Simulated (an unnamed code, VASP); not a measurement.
## GaN in VASP and in the unnamed code

File POSCAR:

```
GaN
1.0
    3.1740549763      0.0000000000      0.0000000000
   -1.5870274881      2.7488122425      0.0000000000
    0.0000000000      0.0000000000     21.3400000000
Ga N
1 1
Direct
    0.3333333333      0.6666666667      0.6473977007
    0.0000000000      0.0000000000      0.6479018420
```

The input INCAR.step1:

```
SYSTEM = GaN
  PREC = Accurate
  ENCUT = 520
  EDIFF = 1E-5
  ISMEAR = 0
  SIGMA = 0.04
  LREAL = .FALSE.
  LASPH = .TRUE.
  NELM = 120
  ALGO = Normal
  ISIF = 2
  LWAVE = .TRUE.
  LCHARG = .FALSE.
  LDIPOL = .TRUE.
  IDIPOL = 3
  DIPOL = 0.5 0.5 0.648
  NBANDS = 16
  GGA = PE
  GGA_COMPAT = .FALSE.
  NELMDL = -8
```

File INCAR.step2:

```
SYSTEM = GaN
  PREC = Accurate
  ENCUT = 520
  EDIFF = 1E-6
  ISMEAR = 0
  SIGMA = 0.04
  LREAL = .FALSE.
  LASPH = .TRUE.
  NELM = 120
  ALGO = Normal
  ISIF = 2
  LWAVE = .FALSE.
  LCHARG = .FALSE.
  LDIPOL = .TRUE.
  IDIPOL = 3
  DIPOL = 0.5 0.5 0.648
  GGA = PE
  LHFCALC = .TRUE.
  HFSCREEN = 0.2079
  PRECFOCK = Normal
  NBANDS = 16
  ISTART = 1
  GGA_COMPAT = .FALSE.
```

KPOINTS

```
Automatic mesh
0
G
  6 6 1
  0 0 0
```

Input for the unnamed code:

```yaml
crystal:
  lattice:
    - [3.1740549763, 0.0, 0.0]
    - [-1.5870274881, 2.7488122425, 0.0]
    - [0.0, 0.0, 21.34]
  atoms:
    - { symbol: Ga, position: [0.3333333333, 0.6666666667, 0.6473977007] }
    - { symbol: "N", position: [0.0, 0.0, 0.647901842] }
basis:
  ecutwfc: 420
kpoints:
  mp_grid: { grid: [6, 6, 1] }
hamiltonian:
  xc: hse06
scf:
  occupations: { method: gaussian, width: 0.04 }
  n_extra_bands: 6
  max_iter: 160
output:
  eigenvalues: true
  write_density: true
  write_potential: true
  elf: true
  volumetric_format: npy
efield:
  axis: 3
  dipole_correction: true
```

Alike in both runs: task single point; functional HSE06; k mesh 6 × 6 × 1; occupations gaussian, width 0.04 eV; no spin polarisation.

```csv
,VASP,unnamed code
version,VASP 6.6.1,unnamed code
potentials or method,"VASP PAW PBE potentials, release 64 (Ga_d, N)","scalar-relativistic, plane waves, PAW"
plane-wave cutoff (eV),520,420
valence electrons in the cell,18,18
```

```tsv
	VASP	unnamed code	unnamed code less VASP
gap on the k mesh at the Fermi level (eV)	3.61	3.60	-0.008
least direct gap on the mesh (eV)	3.79	3.78	-0.019
```

The unnamed code's warnings: xc potential rough in thin density.

How long it took:

- unnamed code: 41 s of wall time on 2 threads of an Intel Xeon Platinum 8375C (Ice Lake), started by `dft run input.yaml --threads 2 --pin off --max-ram 5120MiB --backend cpu --events-out ev --progress --plain --runs-dir out`.

Each run was timed once on a shared host, so it is rough. A run may also have computed things that aren't shown. The unnamed code was a development build. These times show the scale of the cost.
